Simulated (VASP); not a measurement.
Write the native input for VASP 6.6.1 that does the following.

| Quantity | Value |
| --- | --- |
| Task | single point |
| Functional | PBE |
| Potentials or basis | VASP PAW PBE potentials, release 64 (Na_pv, Ga_d) |
| Cutoff | 500 eV |
| k mesh | 6 × 6 × 4 |
| Occupations | gaussian, width 0.1 eV |
| Spin | no spin polarisation |
| Dipole correction | no |
| Further INCAR settings | ALGO = Normal; EDIFF = 1e-06; NBANDS = 24 |

The structure of NaGa2 lies in POSCAR:

```
NaGa2
1.0
    3.8262601513      0.0000000000      0.0000000000
   -1.9131300756      3.3136384925      0.0000000000
    0.0000000000      0.0000000000      4.1313440171
Na Ga
1 2
Direct
    0.0000000000      0.0000000000      0.0000000000
    0.3333333333      0.6666666667      0.5000000000
    0.6666666667      0.3333333333      0.5000000000
```

These files were run (other wordings do the same):

INCAR

```
PREC     = Accurate       # precision mode
ENCUT    = 500            # plane-wave cutoff, eV
EDIFF    = 1E-6           # SCF threshold, eV
ISMEAR   = 0              # smearing method
SIGMA    = 0.1            # smearing width, eV
LREAL    = F              # projectors in reciprocal space
LASPH    = T              # aspherical terms in the spheres
NELM     = 120            # most SCF steps
ALGO     = Normal         # electronic algorithm
ISIF     = 2              # what is computed and relaxed
LWAVE    = F              # write WAVECAR
LCHARG   = F              # write CHGCAR
GGA      = PE             # functional
NBANDS   = 24             # bands
GGA_COMPAT= F
```

KPOINTS

```
regular mesh
0
Gamma
  6 6 4
```

Potentials or basis: VASP PAW PBE potentials, release 64 (Na_pv, Ga_d).

Command:

```bash
$ cat potpaw_PBE.64/Na_pv/POTCAR potpaw_PBE.64/Ga_d/POTCAR > POTCAR
$ mpirun -np 1 vasp_std > vasp.out
```

It gave:

```json
{
  "Pressure": "24.8 GPa",
  "Band gap on the k mesh": "zero (an odd number of electrons rules out a gap without spin polarisation)"
}
```

Caveat: the k points lie up to 0.38 Å⁻¹ apart, too coarse for converged energies and pressures of a metal.

It took 41 s on 1 thread of Intel Xeon 8481C, with other jobs on the host, peak memory 0.17 GiB.
